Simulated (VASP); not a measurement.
SrO, 2 atoms in the cell. The structure is cubic, space group Fm-3m (No. 225). Conventional cell: a = 5.065 Å, b = 5.065 Å, c = 5.065 Å, α = 90.00°, β = 90.00°, γ = 90.00°. Sr (site symmetry m-3m) has 6 O at 2.53 Å within 3.3 Å. O (site symmetry m-3m) has 6 Sr at 2.53 Å within 3.3 Å. 

| Property | Result |
| --- | --- |
| Program | VASP 6.6.1 |
| Task | vibrations by perturbation theory |
| Functional | LDA |
| Potentials or basis | VASP PAW LDA potentials, release 64 (Sr_sv, O) |
| Cutoff | 600 eV |
| k mesh | 6 × 6 × 6 |
| Occupations | gaussian, width 0.01 eV |
| Spin | no spin polarisation |
| Dipole correction | no |
| Further INCAR settings | ALGO = Normal; EDIFF = 1e-08; IBRION = 8; NSW = 1 |

Potentials or basis: VASP PAW LDA potentials, release 64 (Sr_sv, O).

Run with:

```console
$ cat potpaw_LDA.64/Sr_sv/POTCAR potpaw_LDA.64/O/POTCAR > POTCAR
$ mpirun -np 1 vasp_std > vasp.out
```

Hardware: 1 thread of Intel Xeon 8481C (shared host).

Q: Estimate the wall time of this run.

A: Wall time 7 min on 1 thread of Intel Xeon 8481C, on a shared host, peak memory 0.2 GiB. Counts: scf iterations 202, k points 16.
